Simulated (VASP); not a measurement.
Input of a VASP 6.6.1 run:

POSCAR

```
InAs
1.0
    0.0000000000      2.8414336054      2.8414336054
    2.8414336054      0.0000000000      2.8414336054
    2.8414336054      2.8414336054      0.0000000000
In As
1 1
Direct
    0.0000000000      0.0000000000      0.0000000000
    0.5000000000      0.5000000000      0.5000000000
```

Contents of INCAR.step1:

```
SYSTEM = InAs
PREC = Accurate
ENCUT = 550
ISMEAR = -1
SIGMA = 0.02
LREAL = .FALSE.
LASPH = .TRUE.
NELM = 120
NBANDS = 16
GGA = PE
ALGO = Normal
EDIFF = 1E-5
LWAVE = .TRUE.
LCHARG = .FALSE.
GGA_COMPAT = .FALSE.
```

File INCAR.step2:

```
SYSTEM = InAs
PREC = Accurate
ENCUT = 550
EDIFF = 1E-6
ISMEAR = -1
SIGMA = 0.02
LREAL = .FALSE.
LASPH = .TRUE.
NELM = 120
ALGO = Normal
ISIF = 2
LWAVE = .FALSE.
LCHARG = .FALSE.
METAGGA = R2SCAN
LMIXTAU = .TRUE.
NBANDS = 16
ISTART = 1
GGA_COMPAT = .FALSE.
```

The input KPOINTS:

```
Automatic mesh
0
G
  6 6 6
  0 0 0
```

Potentials or basis: VASP PAW PBE potentials, release 64 (In_d, As).

Command:

```sh
$ cat potpaw_PBE.64/In_d/POTCAR potpaw_PBE.64/As/POTCAR > POTCAR
$ cp INCAR.step1 INCAR
$ mpirun -np 1 vasp_std > vasp.out
$ cp INCAR.step2 INCAR
$ mpirun -np 1 vasp_std > vasp.out
```

**Question.** What does it give for the band gap on the k mesh?

**Answer.** Zero (bands 9 and 10 overlap by 2.80 eV).

**Question.** Predict the pressure.

**Answer.** 0.2 GPa.

Caveat: the structure was generated, so it needn't be the stable form of InAs; the PAW data sets were made with another functional, which shifts forces and pressure a little; spin-orbit coupling is left out, which moves the levels of the heavy elements.

The r2SCAN single point behind this (2 atoms in its input) needed 34 s of wall time on one MPI rank of Intel Xeon Platinum 8259CL (Skylake/Cascade Lake). The host was shared with other jobs.
